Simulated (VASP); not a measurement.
# CdSe (P6_3mc) in VASP: a series of runs, part 2 of 2

VASP 6.6.1. Earlier steps stand in the parts before.

## (4) Single point, PBEsol, non-collinear spin, zero start, spin-orbit coupling

Contents of INCAR:

```
PREC = Accurate
ENCUT = 520
EDIFF = 1E-6
ISMEAR = -1
SIGMA = 0.05
LREAL = F
LASPH = T
NELM = 150
ALGO = Normal
ISIF = 2
LWAVE = F
LCHARG = F
MAGMOM = 0 0 0 0 0 0 0 0 0 0 0 0
LORBIT = 11
LSORBIT = T
GGA_COMPAT = F
LORBMOM = T
GGA = PS
NBANDS = 50
```

Contents of KPOINTS:

```
regular mesh
0
Gamma
  7 7 4
```

Contents of POSCAR:

```
CdSe
1.0
    4.3000000000      0.0000000000      0.0000000000
   -2.1500000000      3.7239092363      0.0000000000
    0.0000000000      0.0000000000      7.0200000000
Cd Se
2 2
Direct
    0.6666666667      0.3333333333      0.5000000000
    0.3333333333      0.6666666667      0.0000000000
    0.6666666667      0.3333333333      0.8850000000
    0.3333333333      0.6666666667      0.3850000000
```

Potentials or basis: VASP PAW PBE potentials, release 64 (Cd, Se).

Launch:

```
cat potpaw_PBE.64/Cd/POTCAR potpaw_PBE.64/Se/POTCAR > POTCAR
mpirun -np 1 vasp_ncl > vasp.out
```

OUTCAR:

```text
PREC = Accurate
   ENCUT = 520
   EDIFF = 1E-6
   ISMEAR = -1
   LREAL = F
   LASPH = T
   NELM = 150
   ISIF = 2
   LORBIT = 11
   LSORBIT = T
   GGA = PS

 ion  position               nearest neighbor table
   1  0.667  0.333  0.500-   4 2.61   4 2.61   4 2.61   3 2.70
   2  0.333  0.667  0.000-   3 2.61   3 2.61   3 2.61   4 2.70
   3  0.667  0.333  0.885-   2 2.61   2 2.61   2 2.61   1 2.70
   4  0.333  0.667  0.385-   1 2.61   1 2.61   1 2.61   2 2.70

  LATTYP: Found a hexagonal cell.
 ALAT       =     4.3000000000
 C/A-ratio  =     1.6325581395

  Lattice vectors:

 A1 = (   4.3000000000,   0.0000000000,   0.0000000000)
 A2 = (  -2.1500000000,   3.7239092363,   0.0000000000)
 A3 = (   0.0000000000,   0.0000000000,   7.0200000000)

Analysis of symmetry for initial positions (statically):
=====================================================================
 Subroutine PRICEL returns:
 Original cell was already a primitive cell.

 Routine SETGRP: Setting up the symmetry group for a
 hexagonal supercell.

 Subroutine GETGRP returns: Found 12 space group operations
[... 1507 lines left out ...]
     0.0000000     0.0000000     0.0000000     0.0000000     0.0000000     0.0000000     0.0000000
     0.0000000     0.0000000     0.0000000     0.0000000     0.0000000     0.0000000     0.0000000
     0.0000000     0.0000000     0.0000000     0.0000000     0.0000000     0.0000000     0.0000000
[... 49 lines left out ...]
 l=   2
     0.0000000    -0.0000010     0.0000000    -0.0000010    -0.0000081
    -0.0000010     0.0000000    -0.0000052    -0.0000001    -0.0000010
     0.0000000    -0.0000052     0.0000000    -0.0000052     0.0000000
    -0.0000010    -0.0000001    -0.0000052     0.0000000    -0.0000010
    -0.0000081    -0.0000010     0.0000000    -0.0000010     0.0000000
 l=   3
     0.0000000     0.0000000     0.0000000     0.0000000     0.0000000     0.0000000     0.0000000
     0.0000000     0.0000000     0.0000000     0.0000000     0.0000000     0.0000000     0.0000000
     0.0000000     0.0000000     0.0000000     0.0000000     0.0000000     0.0000000     0.0000000
     0.0000000     0.0000000     0.0000000     0.0000000     0.0000000     0.0000000     0.0000000
     0.0000000     0.0000000     0.0000000     0.0000000     0.0000000     0.0000000     0.0000000
     0.0000000     0.0000000     0.0000000     0.0000000     0.0000000     0.0000000     0.0000000
     0.0000000     0.0000000     0.0000000     0.0000000     0.0000000     0.0000000     0.0000000

 total charge

# of ion       s       p       d       tot
------------------------------------------
    1        0.448   0.319   9.551  10.318
    2        0.448   0.319   9.551  10.318
    3        1.445   2.380   0.023   3.848
    4        1.445   2.380   0.023   3.848
--------------------------------------------------
tot          3.787   5.398  19.147  28.333

 magnetization (x)

# of ion       s       p       d       tot
------------------------------------------
    1       -0.000  -0.000   0.000  -0.000
    2        0.000   0.000   0.000   0.000
    3        0.000  -0.000   0.000  -0.000
    4        0.000   0.000  -0.000   0.000
--------------------------------------------------
tot          0.000   0.000  -0.000   0.000

 magnetization (y)

# of ion       s       p       d       tot
------------------------------------------
    1        0.000   0.000  -0.000   0.000
    2        0.000   0.000  -0.000   0.000
    3        0.000   0.000   0.000   0.000
    4        0.000  -0.000   0.000  -0.000
--------------------------------------------------
tot          0.000   0.000  -0.000   0.000

 magnetization (z)

# of ion       s       p       d       tot
------------------------------------------
    1       -0.000   0.000   0.000  -0.000
    2       -0.000   0.000  -0.000  -0.000
    3        0.000   0.000   0.000   0.000
    4       -0.000   0.000   0.000  -0.000
--------------------------------------------------
tot         -0.000   0.000   0.000  -0.000
```

stdout:

```text
POSCAR found type information on POSCAR CdSe
 POSCAR found :  2 types and       4 ions
 scaLAPACK will be used
 -----------------------------------------------------------------------------
|                                                                             |
|                                                                             |
|     You enforced a specific xc type in the INCAR file but a different       |
|     I HOPE YOU KNOW WHAT YOU ARE DOING!                                     |
|                                                                             |
 -----------------------------------------------------------------------------

 LDA part: xc-table for (Slater+PW92), standard interpolation
 POSCAR, INCAR and KPOINTS ok, starting setup
 FFT: planning ... GRIDC
 FFT: planning ... GRID_SOFT
 FFT: planning ... GRID
 WAVECAR not read
 entering main loop
```

It took 5.5 min on 1 thread of Intel Xeon Platinum 8488C (Sapphire Rapids), shared host; peak memory 0.58 GiB.

Results:

- Free energy: -12.4288 eV
- Pressure: 0.5 GPa
- Largest force: 0.274 eV/Å
- Net moment: 0.00 μB per cell
- Valence electrons inside the program's atomic spheres: Cd 10.32; Se 3.85

Forces in eV/Å, atoms in the order of the input:
```
Cd   0.000  0.000  0.274
Cd   0.000  0.000  0.274
Se   0.000  0.000 -0.274
Se   0.000  0.000 -0.274
```

Moments on the atoms (μB; x, y, z):
```
Cd  0.00 0.00 0.00
Cd  0.00 0.00 0.00
Se  0.00 0.00 0.00
Se  0.00 0.00 0.00
```

Caveat: the PAW data sets were made with another functional, which shifts forces and pressure a little.

## (5) Summary

| level | potentials or basis | spin | k mesh | gap on the mesh (eV) | pressure (GPa) | largest force (eV/Å) |
| --- | --- | --- | --- | --- | --- | --- |
| PBE | VASP PAW PBE potentials, release 64 (Cd, Se) | off | 4 × 4 × 2 | 0.70 | 3.4 | 0.31 |
| LDA | VASP PAW LDA potentials, release 64 (Cd, Se) | off | 7 × 7 × 4 | 0.46 | -1.4 | 0.27 |
| PBEsol | VASP PAW PBE potentials, release 64 (Cd, Se) | non-collinear, zero start, SOC | 7 × 7 × 4 | - | 0.5 | 0.27 |

Alike in all rows: task single point; cell as given; cutoff (eV) 520; smearing fermi-dirac 0.05 eV.

Caveats: some runs use coarse meshes; semilocal functionals underestimate gaps, and a narrow one can read as zero (at least some runs); the PAW data sets were made with another functional, which shifts forces and pressure a little (at least some runs).

Absolute energies hang on the potentials; compare differences alone.
